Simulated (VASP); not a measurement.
Input of a VASP 6.6.1 run:

INCAR

```
PREC     = Accurate       # precision mode
ENCUT    = 1340           # plane-wave cutoff, eV
EDIFF    = 1E-6           # SCF threshold, eV
ISMEAR   = 0              # smearing method
SIGMA    = 0.15           # smearing width, eV
LREAL    = F              # projectors in reciprocal space
LASPH    = T              # aspherical terms in the spheres
NELM     = 120            # most SCF steps
ALGO     = Normal         # electronic algorithm
ISIF     = 2              # what is computed and relaxed
LWAVE    = F              # write WAVECAR
LCHARG   = T              # write CHGCAR
GGA      = PE             # functional
LELF     = T              # ELF
LVHAR    = T            
NBANDS   = 31             # bands
GGA_COMPAT= F
```

The input KPOINTS:

```
Automatic mesh
0
Gamma
  3 3 3
```

Contents of POSCAR:

```
BeZn2O3
1.0
    2.6413095655      1.5249607886      2.4703692018
   -2.6413095655      1.5249607886      2.4703692018
    0.0000000000     -3.0499215773      2.4703692018
Be Zn O
1 2 3
Direct
    0.0000000000      0.0000000000      0.0000000000
    0.6685475548      0.6685475548      0.6685475548
    0.3314524452      0.3314524452      0.3314524452
    0.0000000000      0.5000000000      0.0000000000
    0.5000000000      0.0000000000      0.0000000000
    0.0000000000      0.0000000000      0.5000000000
```

Potentials or basis: VASP PAW PBE potentials, release 64 (Be, Zn, O_h).

Command:

```bash
$ cat potpaw_PBE.64/Be/POTCAR potpaw_PBE.64/Zn/POTCAR potpaw_PBE.64/O_h/POTCAR > POTCAR
$ mpirun -np 1 vasp_std > vasp.out
```

Problem. What does it give for the band gap on the k mesh?

Solution. Zero (bands 22 and 23 overlap by 0.49 eV).

Problem. Estimate the pressure.

Solution. 0.9 GPa.

Problem. Estimate the largest force.

Solution. 0.143 eV/Å.

Forces in eV/Å, atoms in the order of the input:
```
Be   0.000  0.000  0.000
Zn   0.000  0.000 -0.143
Zn   0.000  0.000  0.143
O    0.000  0.000  0.000
O    0.000  0.000  0.000
O    0.000  0.000  0.000
```

Caveat: the k points lie up to 0.54 Å⁻¹ apart; semilocal functionals underestimate gaps, and a narrow one can read as zero.

Time and hardware: the PBE single point behind this (6 atoms in its input) took 46 s of wall time on one MPI rank of Intel Xeon Platinum 8488C (Sapphire Rapids). The host was shared with other jobs.
